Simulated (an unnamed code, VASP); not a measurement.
**One calculation of Sn, two programs**

INCAR

```
SYSTEM = Sn
ALGO = Fast
EDIFF = 1E-6
EDIFFG = -0.01
ENCUT = 600
GGA = PE
IBRION = 2
ISIF = 3
ISMEAR = 0
LASPH = .TRUE.
LCHARG = .FALSE.
LREAL = .FALSE.
LWAVE = .FALSE.
NELM = 80
NSW = 80
PREC = Accurate
SIGMA = 0.1
```

Contents of KPOINTS:

```
k-points
0
G
  15 15 8
  0 0 0
```

The input POSCAR:

```
Sn
1.0
    3.4029676145      0.0000000000      0.0000000000
   -1.7014838073      2.9470564024      0.0000000000
    0.0000000000      0.0000000000      5.5192137380
Sn
2
Direct
    0.3333333333      0.6666666667      0.2500000000
    0.6666666667      0.3333333333      0.7500000000
```

Input for the unnamed code:

```yaml
crystal:
  lattice:
    - [3.4029676145, 0.0, 0.0]
    - [-1.7014838073, 2.9470564024, 0.0]
    - [0.0, 0.0, 5.519213738]
  atoms:
    - { symbol: Sn, position: [0.3333333333, 0.6666666667, 0.25] }
    - { symbol: Sn, position: [0.6666666667, 0.3333333333, 0.75] }
basis:
  ecutwfc: 420
kpoints:
  mp_grid: { grid: [15, 15, 8] }
hamiltonian:
  xc: pbe
scf:
  occupations: { method: gaussian, width: 0.1 }
output:
  forces: true
  stress: true
  eigenvalues: true
relax:
  adjacent_minimum: "off"
  f_tol: 0.01
  max_steps: 60
  cell: { stress_tol: 0.1 }
```

Alike in both runs: task relaxation of cell and atoms; functional PBE; k mesh 15 × 15 × 8; occupations gaussian, width 0.1 eV; no spin polarisation.

```csv
,VASP,unnamed code
version,VASP 6.6.1,unnamed code
potentials or method,"VASP PAW PBE potentials, release 64 (Sn_d)","scalar-relativistic, plane waves, PAW"
plane-wave cutoff (eV),600,420
valence electrons in the cell,28,28
```

```csv
,VASP,unnamed code,unnamed code less VASP
"gap on the k mesh at the Fermi level, each at its own relaxed structure (eV)",none,none,-
relaxed volume (Å³/atom),27.74,27.79,+0.041
relaxed length of the cell vector where the two differ most in proportion (Å),5.665,5.669,+0.0045
```

A gap of «none» marks a metal or a gap that the smearing closes.

How long it took:

|  | unnamed code | VASP |
| --- | --- | --- |
| wall time | 50 s | not given |
| run on | 1 thread | 1 core |
| processor | not recorded | AMD EPYC 7R43 (Zen 3) |
| launch command | `dft run input.yaml --threads 1 --pin off --max-ram 1331MiB --backend cpu --events-out ev --progress --plain --runs-dir out` | `mpirun -np 1 vasp_std > vasp.out` |

Each time is that of a single run on a shared host, so it is rough. The unnamed code's time covers its whole relaxation, of 5 steps. The unnamed code was a development build.
